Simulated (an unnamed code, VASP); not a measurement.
**Ca4AlTl in VASP and in the unnamed code**

The input INCAR:

```
PREC = Accurate
ENCUT = 520
EDIFF = 1E-7
ISMEAR = 0
SIGMA = 0.1
LREAL = F
LASPH = T
NELM = 100
ALGO = Normal
ISIF = 2
LWAVE = F
LCHARG = F
GGA = PE
NBANDS = 37
```

File KPOINTS:

```
Automatic mesh
0
Gamma
  4 4 4
```

POSCAR

```
Ca4AlTl
1.0
    0.0000000000      4.1848012867      4.1848012867
    4.1848012867      0.0000000000      4.1848012867
    4.1848012867      4.1848012867      0.0000000000
Ca Al Tl
4 1 1
Direct
    0.6257700000      0.1226900000      0.6257700000
    0.6257700000      0.6257700000      0.1226900000
    0.6257700000      0.6257700000      0.6257700000
    0.1226900000      0.6257700000      0.6257700000
    0.2500000000      0.2500000000      0.2500000000
    0.0000000000      0.0000000000      0.0000000000
```

Input for the unnamed code:

```yaml
crystal:
  lattice:
    - [0.0, 4.1848012867, 4.1848012867]
    - [4.1848012867, 0.0, 4.1848012867]
    - [4.1848012867, 4.1848012867, 0.0]
  atoms:
    - { symbol: Ca, position: [0.62577, 0.12269, 0.62577] }
    - { symbol: Ca, position: [0.62577, 0.62577, 0.12269] }
    - { symbol: Ca, position: [0.62577, 0.62577, 0.62577] }
    - { symbol: Ca, position: [0.12269, 0.62577, 0.62577] }
    - { symbol: Al, position: [0.25, 0.25, 0.25] }
    - { symbol: Tl, position: [0.0, 0.0, 0.0] }
basis:
  ecutwfc: 420
kpoints:
  mp_grid: { grid: [4, 4, 4] }
hamiltonian:
  xc: pbe
scf:
  occupations: { method: gaussian, width: 0.1 }
  lower_state_search: "off"
output:
  forces: true
  stress: true
  eigenvalues: true
```

Alike in both runs: task single point; functional PBE; k mesh 4 × 4 × 4; occupations gaussian, width 0.1 eV; no spin polarisation.

|  | VASP | unnamed code |
| --- | --- | --- |
| version | VASP 6.6.1 | unnamed code |
| potentials or method | VASP PAW PBE potentials, release 64 (Ca_sv, Al, Tl_d) | scalar-relativistic, plane waves, PAW |
| plane-wave cutoff (eV) | 520 | 420 |
| valence electrons in the cell | 56 | 56 |

The unnamed code gave:

- gap on the k mesh at the Fermi level (eV): none
- pressure (GPa): 10.0
- rms of the force components (eV/Å): 0.160

Problem. Estimate VASP's values.

Solution. gap on the k mesh at the Fermi level (eV): none; pressure (GPa): 10.1; rms of the force components (eV/Å): 0.161.

Atom by atom the forces differ by 0.002 eV/Å (rms over components). A gap of «none» marks a metal or a gap that the smearing closes.

Spin-orbit coupling is off throughout.

Run times:

|  | VASP | unnamed code |
| --- | --- | --- |
| wall time | not given | 3.3 s |
| run on | 1 core | 1 thread |
| processor | Intel Xeon Platinum 8124M (Skylake/Cascade Lake) | Intel Xeon Platinum 8259CL (Skylake/Cascade Lake) |
| launch command | `mpirun -np 1 vasp_std > vasp.out` | `dft run input.yaml --threads 1 --pin off --max-ram 2560MiB --backend cpu --events-out ev --progress --plain --runs-dir out` |

Each run was timed once on a host shared with other jobs, which can slow it. A run may also have computed things that aren't shown. The unnamed code was a development build.
